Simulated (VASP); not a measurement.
CdBi2O6, 27 atoms in the cell. Symmetry: P321, No. 150, trigonal system. The conventional cell has a = 9.364 Å, b = 9.364 Å, c = 4.952 Å, α = 90.00°, β = 90.00°, γ = 120.00°. Cd (site symmetry 2) has 6 O at 2.18 to 2.52 Å and 2 Bi at 2.49 Å within 2.9 Å. Bi (site symmetry 32) has 6 O at 1.99 Å within 2.6 Å. Within 2.9 Å of Bi (site symmetry 3) lie 6 O at 2.15 to 2.19 Å. Within 2.8 Å of Bi (site symmetry 2) lie 6 O at 2.09 to 2.39 Å and 2 Cd at 2.49 Å. O (site symmetry 1) has 2 Bi at 1.99 to 2.24 Å and 1 Cd at 2.52 Å and 10 O at 2.64 to 3.15 Å within 3.2 Å. Within 3.2 Å of O (site symmetry 1) lie 2 Bi at 2.15 to 2.39 Å and 1 Cd at 2.18 Å and 9 O at 2.79 to 3.15 Å. O (site symmetry 1) has 2 Bi at 2.09 to 2.19 Å and 1 Cd at 2.32 Å and 1 O at 2.79 Å within 2.8 Å. 

| Property | Result |
| --- | --- |
| Program | VASP 6.6.1 |
| Task | electric field gradients |
| Functional | PBE |
| Potentials or basis | VASP PAW PBE potentials, release 64 (Cd, Bi_d, O) |
| Cutoff | 520 eV |
| k mesh | 3 × 3 × 5 |
| Occupations | fermi-dirac, width 0.02 eV |
| Spin | no spin polarisation |
| Dipole correction | no |
| Further INCAR settings | LREAL = Auto; ALGO = Normal; EDIFF = 1e-08; NBANDS = 136 |

Potentials or basis: VASP PAW PBE potentials, release 64 (Cd, Bi_d, O).

Launch:

```bash
$ cat potpaw_PBE.64/Cd/POTCAR potpaw_PBE.64/Bi_d/POTCAR potpaw_PBE.64/O/POTCAR > POTCAR
$ mpirun -np 1 vasp_std > vasp.out
```

Hardware: 1 thread of AMD EPYC 7R13 Processor (Zen 3) (shared host).

Q: How long does it take, and how much memory?

A: Wall time 34 min on 1 thread of AMD EPYC 7R13 Processor (Zen 3), on a shared host, peak memory 0.64 GiB. Counts: scf iterations 21, k points 11.
